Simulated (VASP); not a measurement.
# MoS2 in VASP: single point with LDA

Aim: the single point of MoS2 with LDA.

Program: VASP 6.6.1. These are calculated values, not measurements. Logs are shortened: lines on timing, memory, paths and dates and some standing lists are left out, and cuts for length are marked.

**1. The cell of the first run**

The cell holds a sheet with vacuum, 3 atoms: a = 3.120 Å, b = 3.120 Å, c = 30.040 Å, α = 90.00°, β = 90.00°, γ = 120.00°.

**2. Single point, LDA**

INCAR reads:

```
ALGO = Normal ; DIPOL = 0.5 0.5 0.285
EDIFF = 1E-6 ; ENCUT = 400
GGA = CA ; GGA_COMPAT = F
IDIPOL = 3 ; ISIF = 2
ISMEAR = 0 ; LASPH = T
LCHARG = F ; LDIPOL = T
LREAL = F ; LWAVE = F
NBANDS = 20 ; NELM = 120
NELMDL = -8 ; PREC = Accurate
SIGMA = 0.03
```

KPOINTS reads:

```
k-points
0
Gamma
  12 12 1
```

POSCAR reads:

```
MoS2
1.0
    3.1200730616      0.0000000000      0.0000000000
   -1.5600365308      2.7020625330      0.0000000000
    0.0000000000      0.0000000000     30.0399999981
S Mo
2 1
Direct
    0.6666666667      0.3333333333      0.2332572978
    0.6666666667      0.3333333333      0.3366494932
    0.3333333333      0.6666666667      0.2849533955
```

Potentials or basis: VASP PAW LDA potentials, release 64 (S, Mo_sv).

Command:

```console
$ cat potpaw_LDA.64/S/POTCAR potpaw_LDA.64/Mo_sv/POTCAR > POTCAR
$ mpirun -np 1 vasp_std > vasp.out
```

OUTCAR:

```text
EDIFF = 1E-6
   ENCUT = 400
   GGA = CA
   ISIF = 2
   ISMEAR = 0
   LASPH = T
   LREAL = F
   NELM = 120
   NELMDL = -8
   PREC = Accurate

 ion  position               nearest neighbor table
   1  0.667  0.333  0.233-   3 2.38   3 2.38   3 2.38
   2  0.667  0.333  0.337-   3 2.38   3 2.38   3 2.38
   3  0.333  0.667  0.285-   1 2.38   2 2.38   1 2.38   2 2.38   1 2.38   2 2.38

  LATTYP: Found a hexagonal cell.
 ALAT       =     3.1200730616
 C/A-ratio  =     9.6279796675

  Lattice vectors:

 A1 = (   3.1200730616,   0.0000000000,   0.0000000000)
 A2 = (  -1.5600365308,   2.7020625330,   0.0000000000)
 A3 = (   0.0000000000,   0.0000000000,  30.0399999981)

Analysis of symmetry for initial positions (statically):
=====================================================================
 Subroutine PRICEL returns:
 Original cell was already a primitive cell.

 Routine SETGRP: Setting up the symmetry group for a
 hexagonal supercell.

 Subroutine GETGRP returns: Found 12 space group operations
 (whereof  6 operations were pure point group operations)
 out of a pool of 24 trial point group operations.

The static configuration has the point symmetry C_3v.
 The point group associated with its full space group is D_3h.

Analysis of symmetry for dynamics (positions and initial velocities):
=====================================================================
 Subroutine PRICEL returns:
 Original cell was already a primitive cell.

 Routine SETGRP: Setting up the symmetry group for a
 hexagonal supercell.

 Subroutine GETGRP returns: Found 12 space group operations
 (whereof  6 operations were pure point group operations)
 out of a pool of 24 trial point group operations.

The dynamic configuration has the point symmetry C_3v.
 The point group associated with its full space group is D_3h.

 Subroutine INISYM returns: Found 12 space group operations
 (whereof  6 operations are pure point group operations),
 and found     1 'primitive' translations

----------------------------------------------------------------------------------------

                                     Primitive cell

  volume of cell :     253.2562

  direct lattice vectors                    reciprocal lattice vectors
     3.120073062  0.000000000  0.000000000     0.320505315  0.185043830  0.000000000
    -1.560036531  2.702062533  0.000000000     0.000000000  0.370087660  0.000000000
[... 85 lines left out ...]
   IBRION =     -1    ionic relax: 0-MD 1-quasi-New 2-CG
   NFREE  =      0    steps in history (QN), initial steepest desc. (CG)
   ISIF   =      2    stress and relaxation
   ISYM   =      2    0-nonsym 1-usesym 2-fastsym
   POTIM  = 0.5000    time-step for ionic-motion
   TEBEG  =    0.0;   TEEND  =   0.0 temperature during run
   PSTRESS=    0.0 pullay stress
   NELECT =      26.0000    total number of electrons
   NUPDOWN=      -1.0000    fix difference up-down
   EMIN   =  10.00;   EMAX   =-10.00  energy-range for DOS
   EFERMI =   0.00;   METHOD = LEGACY
   ISMEAR =     0;   SIGMA  =   0.03  broadening in eV -4-tet -1-fermi 0-gaus
   EFERMI_NEDOS =   21; number of points for ismear=-14 and -15
   IALGO  =     38    algorithm
   IMIX   =      4    mixing-type and parameters
     AMIX     =   0.40;   BMIX     =  1.00
     AMIX_MAG =   1.60;   BMIX_MAG =  1.00
  volume/ion in A,a.u.               =      84.42       569.69
  Fermi-wavevector in a.u.,A,eV,Ry     =   0.766560  1.448588  7.994968  0.587614
  Thomas-Fermi vector in A             =   1.866925
   LORBIT       =      0    0 simple, 1 ext, 2 COOP (PROOUT), +10 PAW based schemes
   GGA     = CA    functional components
   LHFCALC =     F    Hartree Fock is set to
   AEXX    =    0.0000 exact exchange contribution
   IVDW    =     0    specifies the selected vdW correction
   LEPSILON=     F    determine dielectric tensor
   LRPA    =     F    only Hartree local field effects (RPA)
 non-spin polarized calculation
 Gauss-broadening in eV      SIGMA  =   0.03
  energy-cutoff  :      400.00
  volume of cell :      253.26
 maximum number of plane-waves:      4641
   NGX = 11   NGY = 11   NGZ = 97

 dipolmoment           0.000000      0.000000     -0.000007 electrons x Angstroem

 number of electron      26.0000001 magnetization

 dipolmoment           0.000000      0.000000      0.000005 electrons x Angstroem

 Free energy of the ion-electron system (eV)
  ---------------------------------------------------
  ext. energy  EPLUGINS =         0.00000000
  ---------------------------------------------------
  free energy    TOTEN  =       -24.36509319 eV

  energy without entropy =      -24.36509319  energy(sigma->0) =      -24.36509319

 E-fermi :  -3.3118     XC(G=0):  -2.6640

 val. band max:       -3.4460336551   @ k =   0.3333   0.3333   0.0000
 cond. band min:      -1.5770123545   @ k =   0.3333   0.3333   0.0000
 fundamental gap:      1.8690213006
 Fermi energy:        -3.3118321796

 k-point     1 :       0.0000    0.0000    0.0000
  band No.  band energies     occupation
      1     -63.8479      2.00000
      2     -38.2473      2.00000
      3     -37.9501      2.00000
      4     -37.9501      2.00000
      5     -17.6856      2.00000
      6     -16.2896      2.00000
[... 426 lines left out ...]
     19       4.1682      0.00000
     20       6.1495      0.00000

------------------------ aborting loop because EDIFF is reached ----------------------------------------

 vacuum level on the upper side and lower side of the slab       (xc-potential included)        -0.007        -0.008

  FORCE on cell =-STRESS in cart. coord.  units (eV):
  Direction    XX          YY          ZZ          XY          YZ          ZX
  --------------------------------------------------------------------------------------
  -------------------------------------------------------------------------------------
  Total       -0.0276277     -0.0276277     -0.0536303      0.0000000      0.0000000      0.0000000
  in kB       -0.1747812     -0.1747812     -0.3392822      0.0000000      0.0000000      0.0000000
  external PRESSURE =      -0.2296148 kB  Pullay stress =       0.0000000 kB

 VOLUME and BASIS-vectors are now :
 -----------------------------------------------------------------------------
  energy-cutoff  :      400.00
  volume of cell :      253.26
      direct lattice vectors                 reciprocal lattice vectors
     3.120073062  0.000000000  0.000000000     0.320505315  0.185043830  0.000000000
    -1.560036531  2.702062533  0.000000000     0.000000000  0.370087660  0.000000000
     0.000000000  0.000000000 30.039999998     0.000000000  0.000000000  0.033288948

 POSITION                                       TOTAL-FORCE (eV/Angst)
 -----------------------------------------------------------------------------------
      1.56004      0.90069      7.00705         0.000000      0.000000     -0.013572
      1.56004      0.90069     10.11295         0.000000      0.000000      0.013572
     -0.00000      1.80138      8.56000        -0.000000     -0.000000      0.000000
 -----------------------------------------------------------------------------------
    total drift:                                0.000001     -0.000000      0.000067

  FREE ENERGIE OF THE ION-ELECTRON SYSTEM (eV)
  ---------------------------------------------------
  free  energy   TOTEN  =       -24.3650931912 eV

  energy  without entropy=      -24.3650931912  energy(sigma->0) =      -24.36509319

 vacuum level on the upper side and lower side of the slab         2.699         2.699
```

stdout:

```text
POSCAR found type information on POSCAR S Mo
 POSCAR found :  2 types and       3 ions
 scaLAPACK will be used
 LDA part: xc-table for (Slater(with rela. corr.)+CA(PZ))
 , standard interpolation
 POSCAR, INCAR and KPOINTS ok, starting setup
 FFT: planning ... GRIDC
 FFT: planning ... GRID_SOFT
 FFT: planning ... GRID
 WAVECAR not read
 entering main loop
```

Run time: 77 s. Hardware: 1 thread of Intel Xeon 8481C, shared host; peak memory 0.24 GiB.

Results:

```yaml
Free_energy: -24.3651 eV
Largest_force: 0.014 eV/Å
Band_gap_on_the_k_mesh: 1.87 eV
```

Forces on the atoms (eV/Å):
```
S    0.000  0.000 -0.014
S    0.000  0.000  0.014
Mo   0.000  0.000  0.000
```
